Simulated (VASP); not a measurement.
# AlP (I-4m2) in VASP: a series of runs

Runs on AlP. Level: HSE06. Tasks: single point.

Everything below comes from runs of VASP 6.6.1. Logs are shortened: lines on timing, memory, paths and dates and some standing lists are left out, and cuts for length are marked.

### 1 The cell of the first run

The structure is tetragonal, space group I-4m2 (No. 119). Conventional cell: a = 3.874 Å, b = 3.874 Å, c = 5.588 Å, α = 90.00°, β = 90.00°, γ = 90.00°. Al (site symmetry -4m2) has 4 P at 2.39 Å within 3.2 Å. Within 3.2 Å of P (site symmetry -4m2) lie 4 Al at 2.39 Å.

### 2 Single point, HSE06 (uniaxial z strain +2.0%)

The input, POSCAR:

```
AlP
1.0
    0.0000000000      2.7392572066      2.7940423507
    2.7392572066      0.0000000000      2.7940423507
    2.7392572066      2.7392572066      0.0000000000
Al P
1 1
Direct
    0.0000000000      0.0000000000      0.0000000000
    0.2500000000      0.2500000000      0.2500000000
```

The input, INCAR.step1:

```
SYSTEM = AlP
PREC = Accurate
ENCUT = 400
EDIFF = 1E-5
ISMEAR = 0
SIGMA = 0.01
LREAL = .False.
LASPH = .True.
NELM = 120
ALGO = Normal
ISIF = 2
LWAVE = .True.
LCHARG = .False.
NBANDS = 11
GGA = PE
GGA_COMPAT = .False.
```

The input, INCAR.step2:

```
SYSTEM = AlP
PREC = Accurate
ENCUT = 400
EDIFF = 1E-6
ISMEAR = 0
SIGMA = 0.01
LREAL = .False.
LASPH = .True.
NELM = 120
ALGO = Normal
ISIF = 2
LWAVE = .False.
LCHARG = .False.
GGA = PE
LHFCALC = .True.
HFSCREEN = 0.2079
PRECFOCK = Normal
NBANDS = 11
ISTART = 1
GGA_COMPAT = .False.
```

The input, KPOINTS:

```
Automatic mesh
0
Gamma
  6 6 6
  0 0 0
```

Potentials or basis: VASP PAW PBE potentials, release 64 (Al, P).

Launch:

```sh
> cat potpaw_PBE.64/Al/POTCAR potpaw_PBE.64/P/POTCAR > POTCAR
> cp INCAR.step1 INCAR
> mpirun -np 1 vasp_std > vasp.out
> cp INCAR.step2 INCAR
> mpirun -np 1 vasp_std > vasp.out
```

OUTCAR:

```text
SYSTEM = AlP
   PREC = Accurate
   ENCUT = 400
   EDIFF = 1E-6
   ISMEAR = 0
   LREAL = .False.
   LASPH = .True.
   NELM = 120
   ISIF = 2
   GGA = PE
   LHFCALC = .True.
   HFSCREEN = 0.2079
   PRECFOCK = Normal
   ISTART = 1

 ion  position               nearest neighbor table
   1  0.000  0.000  0.000-   2 2.39   2 2.39   2 2.39   2 2.39
   2  0.250  0.250  0.250-   1 2.39   1 2.39   1 2.39   1 2.39

  LATTYP: Found a body centered tetragonal cell.
 ALAT       =     3.8738946924
 C/A-ratio  =     1.4424978336

  Lattice vectors:

 A1 = (  -2.7392572066,   0.0000000000,   2.7940423507)
 A2 = (   2.7392572066,   0.0000000000,   2.7940423507)
 A3 = (   0.0000000000,   2.7392572066,  -2.7940423507)

Analysis of symmetry for initial positions (statically):
=====================================================================
 Subroutine PRICEL returns:
 Original cell was already a primitive cell.

 Routine SETGRP: Setting up the symmetry group for a
 body centered tetragonal supercell.

 Subroutine GETGRP returns: Found  8 space group operations
 (whereof  8 operations were pure point group operations)
 out of a pool of 16 trial point group operations.

The static configuration has the point symmetry D_2d.

Analysis of symmetry for dynamics (positions and initial velocities):
=====================================================================
 Subroutine PRICEL returns:
 Original cell was already a primitive cell.

 Routine SETGRP: Setting up the symmetry group for a
 body centered tetragonal supercell.

 Subroutine GETGRP returns: Found  8 space group operations
 (whereof  8 operations were pure point group operations)
 out of a pool of 16 trial point group operations.

The dynamic configuration has the point symmetry D_2d.

 Subroutine INISYM returns: Found  8 space group operations
 (whereof  8 operations are pure point group operations),
 and found     1 'primitive' translations

----------------------------------------------------------------------------------------

                                     Primitive cell

  volume of cell :      41.9304

  direct lattice vectors                    reciprocal lattice vectors
     0.000000000  2.739257207  2.794042351    -0.182531235  0.182531235  0.178952191
     2.739257207  0.000000000  2.794042351     0.182531235 -0.182531235  0.178952191
     2.739257207  2.739257207  0.000000000     0.182531235  0.182531235 -0.178952191

  length of vectors
     3.912825412  3.912825412  3.873894692     0.314100605  0.314100605  0.314100605

  position of ions in fractional coordinates (direct lattice)
     0.000000000  0.000000000  0.000000000
     0.250000000  0.250000000  0.250000000

  ion indices of the primitive-cell ions
   primitive index   ion index
                 1           1
                 2           2

----------------------------------------------------------------------------------------

 KPOINTS: Automatic mesh

Automatic generation of k-mesh.
 Grid dimensions read from file:
 generate k-points for:    6    6    6

 Generating k-lattice:

  Cartesian coordinates                     Fractional coordinates (reciprocal lattice)
    -0.030421872  0.030421872  0.029825365     0.166666667  0.000000000  0.000000000
     0.030421872 -0.030421872  0.029825365     0.000000000  0.166666667  0.000000000
     0.030421872  0.030421872 -0.029825365     0.000000000  0.000000000  0.166666667

  Length of vectors
     0.052350101  0.052350101  0.052350101

  Shift w.r.t. Gamma in fractional coordinates (k-lattice)
     0.000000000  0.000000000  0.000000000

 Subroutine IBZKPT returns following result:
 ===========================================

 Found     30 irreducible k-points:

 Following reciprocal coordinates:
            Coordinates               Weight
  0.000000  0.000000  0.000000      1.000000
  0.166667  0.000000  0.000000      8.000000
  0.333333 -0.000000  0.000000      8.000000
  0.500000  0.000000  0.000000      4.000000
  0.166667  0.166667  0.000000      2.000000
  0.333333  0.166667  0.000000      8.000000
[... 16 lines left out ...]
  0.333333  0.000000  0.333333      4.000000
  0.500000  0.000000  0.333333     16.000000
 [... further k-points ...]
   k-points           NKPTS =     30   k-points in BZ     NKDIM =    216   number of bands    NBANDS=     11
   number of dos      NEDOS =    301   number of ions     NIONS =      2
   total plane-waves  NPLWV =  21952
   dimension x,y,z NGX =    28 NGY =   28 NGZ =   28
   dimension x,y,z NGXF=    56 NGYF=   56 NGZF=   56
   ions per type =               1   1
   NGX,Y,Z   is equivalent  to a cutoff of  11.90, 11.90, 12.02 a.u.
   NGXF,Y,Z  is equivalent  to a cutoff of  23.79, 23.79, 24.03 a.u.
 SYSTEM =  AlP
   PREC   = accura    normal or accurate (medium, high low for compatibility)
   ISTART =      1    job   : 0-new  1-cont  2-samecut
   ICHARG =      0    charge: 1-file 2-atom 10-const
   ISPIN  =      1    spin polarized calculation?
   LNONCOLLINEAR =      F non collinear calculations
   LSORBIT =      F    spin-orbit coupling
   LASPH  =      T    aspherical Exc in radial PAW
   ENCUT  =  400.0 eV  29.40 Ry    5.42 a.u.   6.38  6.38  6.32*2*pi/ulx,y,z
   NELM   =    120;   NELMIN=  2; NELMDL=  0     # of ELM steps
   EDIFF  = 0.1E-05   stopping-criterion for ELM
   LREAL  =      F    real-space projection
   EDIFFG = 0.1E-04   stopping-criterion for IOM
   NSW    =      0    number of steps for IOM
   IBRION =     -1    ionic relax: 0-MD 1-quasi-New 2-CG
   NFREE  =      0    steps in history (QN), initial steepest desc. (CG)
   ISIF   =      2    stress and relaxation
   ISYM   =      3    0-nonsym 1-usesym 2-fastsym
   POTIM  = 0.5000    time-step for ionic-motion
   TEBEG  =    0.0;   TEEND  =   0.0 temperature during run
   PSTRESS=    0.0 pullay stress
   NELECT =       8.0000    total number of electrons
   NUPDOWN=      -1.0000    fix difference up-down
   EMIN   =  10.00;   EMAX   =-10.00  energy-range for DOS
   EFERMI =   0.00;   METHOD = LEGACY
   ISMEAR =     0;   SIGMA  =   0.01  broadening in eV -4-tet -1-fermi 0-gaus
   EFERMI_NEDOS =   21; number of points for ismear=-14 and -15
   IALGO  =     38    algorithm
   IMIX   =      1    mixing-type and parameters
     AMIX     =   0.40;   BMIX     =  1.00
     AMIX_MAG =   1.60;   BMIX_MAG =  1.00
  volume/ion in A,a.u.               =      20.97       141.48
  Fermi-wavevector in a.u.,A,eV,Ry     =   0.942458  1.780987 12.085060  0.888227
  Thomas-Fermi vector in A             =   2.070069
   LORBIT       =      0    0 simple, 1 ext, 2 COOP (PROOUT), +10 PAW based schemes
   GGA     = PE    functional components
   LHFCALC =     T    Hartree Fock is set to
   PRECFOCK=normal    Normal, Fast or Accurate (Low or Medium for compatibility)
   ENCUT4O =  -1.0   cutoff for four orbital integrals eV
   NKREDX  =     1    reduce k-point grid by
   NKREDY  =     1    reduce k-point grid by
   NKREDZ  =     1    reduce k-point grid by
   AEXX    =    0.2500 exact exchange contribution
   HFSCREEN=    0.2079 screening length (either q_TF or 0.3 A-1)
   HFSCREENC=   0.2079 screening length for correlation (either q_TF or 0.3 A-1)
   ENCUTFOCK=  -1.0 apply spherical cutoff to Coloumb kernel
   IVDW    =     0    specifies the selected vdW correction
   LEPSILON=     F    determine dielectric tensor
   LRPA    =     F    only Hartree local field effects (RPA)
 non-spin polarized calculation
 Gauss-broadening in eV      SIGMA  =   0.01
  energy-cutoff  :      400.00
  volume of cell :       41.93
 maximum number of plane-waves:       777
 NGX is ok and might be reduce to    28
  NGX = 20; NGY = 20; NGZ = 20

 number of electron       8.0000001 magnetization

 Free energy of the ion-electron system (eV)
  ---------------------------------------------------
  ext. energy  EPLUGINS =         0.00000000
  ---------------------------------------------------
  free energy    TOTEN  =       -11.98959700 eV

  energy without entropy =      -11.98959700  energy(sigma->0) =      -11.98959700

 E-fermi :   3.9153     XC(G=0):  -7.5930

 val. band max:        3.8717922985   @ k =   0.0000   0.0000   0.0000
 cond. band min:       6.1269590751   @ k =   0.5000   0.0000   0.5000
 fundamental gap:      2.2551667767
 Fermi energy:         3.9152974690

 k-point     1 :       0.0000    0.0000    0.0000
  band No.  band energies     occupation
      1      -8.7530      2.00000
      2       3.7707      2.00000
      3       3.8718      2.00000
      4       3.8718      2.00000
      5       7.7865      0.00000
      6       9.2733      0.00000
      7       9.2733      0.00000
      8       9.2977      0.00000
      9      13.6173      0.00000
     10      13.9989      0.00000
     11      14.9830      0.00000

 k-point     2 :       0.1667    0.0000    0.0000
  band No.  band energies     occupation
      1      -8.4285      2.00000
      2       1.8522      2.00000
      3       3.5331      2.00000
      4       3.6319      2.00000
      5       8.2035      0.00000
      6       9.7269      0.00000
      7       9.7456      0.00000
      8      10.3268      0.00000
      9      12.9944      0.00000
     10      13.2345      0.00000
     11      15.6384      0.00000

 k-point     3 :       0.3333   -0.0000    0.0000
  band No.  band energies     occupation
      1      -7.5866      2.00000
      2      -0.8316      2.00000
      3       3.1045      2.00000
      4       3.2539      2.00000
      5       7.6081      0.00000
      6       9.7377      0.00000
      7       9.8863      0.00000
      8      12.7027      0.00000
      9      14.0537      0.00000
     10      14.0955      0.00000
     11      15.1162      0.00000
[... 267 lines left out ...]
 k-point    23 :       0.3333    0.0000    0.3333
  band No.  band energies     occupation
      1      -7.1509      2.00000
      2      -0.4762      2.00000
      3       1.9413      2.00000
      4       1.9639      2.00000
      5       6.7808      0.00000
      6       7.8071      0.00000
      7      13.1710      0.00000
      8      13.5389      0.00000
      9      14.4885      0.00000
     10      15.9019      0.00000
     11      19.4329      0.00000

 k-point    24 :       0.5000    0.0000    0.3333
  band No.  band energies     occupation
      1      -6.4777      2.00000
      2      -1.4602      2.00000
      3       0.9154      2.00000
      4       1.8191      2.00000
      5       6.8407      0.00000
      6       8.4932      0.00000
      7      13.1607      0.00000
      8      13.5786      0.00000
      9      16.1122      0.00000
     10      16.8895      0.00000
     11      18.3813      0.00000

 [... further k-points ...]
[... 5 lines left out ...]
  --------------------------------------------------------------------------------------
  -------------------------------------------------------------------------------------
  Total       -0.4138532     -0.4138532     -0.8005228      0.0000000      0.0000000      0.0000000
  in kB      -15.8135120    -15.8135120    -30.5883239      0.0000000      0.0000000      0.0000000
  external PRESSURE =     -20.7384493 kB  Pullay stress =       0.0000000 kB

 VOLUME and BASIS-vectors are now :
 -----------------------------------------------------------------------------
  energy-cutoff  :      400.00
  volume of cell :       41.93
      direct lattice vectors                 reciprocal lattice vectors
     0.000000000  2.739257207  2.794042351    -0.182531235  0.182531235  0.178952191
     2.739257207  0.000000000  2.794042351     0.182531235 -0.182531235  0.178952191
     2.739257207  2.739257207  0.000000000     0.182531235  0.182531235 -0.178952191

 POSITION                                       TOTAL-FORCE (eV/Angst)
 -----------------------------------------------------------------------------------
      0.00000      0.00000      0.00000        -0.000000     -0.000000     -0.000000
      1.36963      1.36963      1.39702         0.000000      0.000000      0.000000
 -----------------------------------------------------------------------------------
    total drift:                               -0.000000     -0.000005     -0.000000

  FREE ENERGIE OF THE ION-ELECTRON SYSTEM (eV)
  ---------------------------------------------------
  free  energy   TOTEN  =       -11.9895970007 eV

  energy  without entropy=      -11.9895970007  energy(sigma->0) =      -11.98959700
```

Run time: 12 min. Hardware: 1 thread of Oxide Virtual Turin-like, shared host; peak memory 0.23 GiB.

Results:

| Item | Value |
| --- | --- |
| Free energy | -11.9896 eV |
| Pressure | -2.1 GPa |
| Band gap on the k mesh | 2.26 eV (least direct gap 3.91 eV) |

Levels at points of the mesh, in eV from the valence-band top:
```
           k point  band 1  band 2  band 3  band 4  band 5  band 6  band 7  band 8  band 9
(0.00, 0.00, 0.00)  -12.62   -0.10    0.00    0.00    3.91    5.40    5.40    5.43    9.75
(0.50, 0.00, 0.00)  -10.84   -5.99   -0.94   -0.77    3.48    5.62    5.80    9.18   12.64
(0.50, 0.50, 0.00)  -10.18   -5.88   -2.19   -2.19    2.36    3.32   12.20   12.20   12.94
(0.50, 0.00, 0.50)  -10.11   -5.74   -2.34   -2.33    2.26    3.14   11.95   12.30   13.13
```

Caveat: the cell differs from its parent crystal (uniaxial z strain +2.0%); the PAW data sets were made with another functional, which shifts forces and pressure a little. A k mesh can miss the band edges.

### 3 Single point, HSE06 (uniaxial z strain +3.0%)

The input, POSCAR:

```
AlP
1.0
    0.0000000000      2.7392572066      2.8214349228
    2.7392572066      0.0000000000      2.8214349228
    2.7392572066      2.7392572066      0.0000000000
Al P
1 1
Direct
    0.0000000000      0.0000000000      0.0000000000
    0.2500000000      0.2500000000      0.2500000000
```

The input, INCAR.step1:

```
PREC = Accurate ; ENCUT = 400
EDIFF = 1E-5 ; ISMEAR = 0
SIGMA = 0.01 ; LREAL = F
LASPH = T ; NELM = 120
ALGO = Normal ; ISIF = 2
LWAVE = T ; LCHARG = F
GGA = PE ; NBANDS = 11
GGA_COMPAT = F
```

The input, INCAR.step2:

```
PREC = Accurate ; ENCUT = 400
EDIFF = 1E-6 ; ISMEAR = 0
SIGMA = 0.01 ; LREAL = F
LASPH = T ; NELM = 120
ALGO = Normal ; ISIF = 2
LWAVE = F ; LCHARG = F
GGA = PE ; LHFCALC = T
HFSCREEN = 0.2079 ; PRECFOCK = Normal
ISTART = 1 ; NBANDS = 11
GGA_COMPAT = F
```

The input, KPOINTS:

```
regular mesh
0
Gamma
  6 6 6
```

Potentials or basis: VASP PAW PBE potentials, release 64 (Al, P).

Launch:

```sh
> cat potpaw_PBE.64/Al/POTCAR potpaw_PBE.64/P/POTCAR > POTCAR
> cp INCAR.step1 INCAR
> mpirun -np 1 vasp_std > vasp.out
> cp INCAR.step2 INCAR
> mpirun -np 1 vasp_std > vasp.out
```

It took 10 min on 1 thread of Oxide Virtual Turin-like, shared host; peak memory 0.23 GiB.

The run converged. Its results:

| Quantity | Value |
| --- | --- |
| Free energy | -11.9801 eV |
| Pressure | -2.9 GPa |
| Band gap on the k mesh | 2.24 eV (least direct gap 3.80 eV) |

Stress tensor (GPa, compression positive):
```
-2.13  0.00  0.00
 0.00 -2.13  0.00
 0.00  0.00 -4.39
```

Levels at points of the mesh, in eV from the valence-band top:
```
           k point  band 2  band 3  band 4  band 5  band 6  band 7
(0.00, 0.00, 0.00)   -0.15    0.00    0.00    3.80    5.37    5.37
(0.50, 0.00, 0.00)   -5.97   -1.00   -0.74    3.41    5.58    5.82
(0.50, 0.50, 0.00)   -5.91   -2.14   -2.14    2.40    3.37   12.11
(0.50, 0.00, 0.50)   -5.70   -2.36   -2.35    2.24    3.09   11.73
```

Caveat: the cell differs from its parent crystal (uniaxial z strain +3.0%); the PAW data sets were made with another functional, which shifts forces and pressure a little. A k mesh can miss the band edges.
